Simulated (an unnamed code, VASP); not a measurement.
Two plane-wave programs on Ti2Ge

```
Ti Ge
1.0
     0.00000    3.75479    3.75479
     3.75479    0.00000    3.75479
     3.75479    3.75479    0.00000
Ti Ge
4 2
Direct
  0.39895 0.39895 0.39895
  0.39895 0.39895 0.80315
  0.39895 0.80315 0.39895
  0.80315 0.39895 0.39895
  0.25000 0.25000 0.25000
  0.00000 0.00000 0.00000
```

Alike in both runs: task relaxation of cell and atoms; functional PBE; k mesh 4 × 4 × 4; occupations gaussian, width 0.1 eV; no spin polarisation.

```csv
,VASP,unnamed code
version,VASP 6.6.1,unnamed code
potentials or method,"VASP PAW PBE potentials, release 64 (Ti_sv, Ge_d), cutoff 600 eV","scalar-relativistic, plane waves, PAW"
valence electrons in the cell,76,76
```

VASP gave:

```
gap on the k mesh at the Fermi level, each at its own relaxed structure (eV) : none
relaxed volume (Å³/atom)                                                     : 32.10
relaxed length of the cell vector where the two differ most in proportion (Å)              : 6.482
```

Question: Estimate the unnamed code's values.

Answer: gap on the k mesh at the Fermi level, each at its own relaxed structure (eV): none; relaxed volume (Å³/atom): 32.42; relaxed length of the cell vector where the two differ most in proportion (Å): 6.503.

A gap of «none» marks a metal or a gap that the smearing closes.

The k mesh is coarse, so the values compare programs but aren't converged. Noted on VASP's run: the volume moved by over 15 %.

Time and hardware:

|  | VASP | unnamed code |
| --- | --- | --- |
| wall time | not given | 53 s |
| run on | 1 core | 1 thread |
| processor | Intel Xeon 8259CL | Intel Xeon Platinum 8488C (Sapphire Rapids) |
| launch command | `mpirun -np 1 vasp_std > vasp.out` | `dft run input.yaml --threads 1 --pin off --max-ram 2560MiB --backend cpu --events-out ev --progress --plain --runs-dir out` |

Each run was timed once on a shared host, so it is rough. The unnamed code's time covers its whole relaxation, of 13 steps. The unnamed code was a development build.
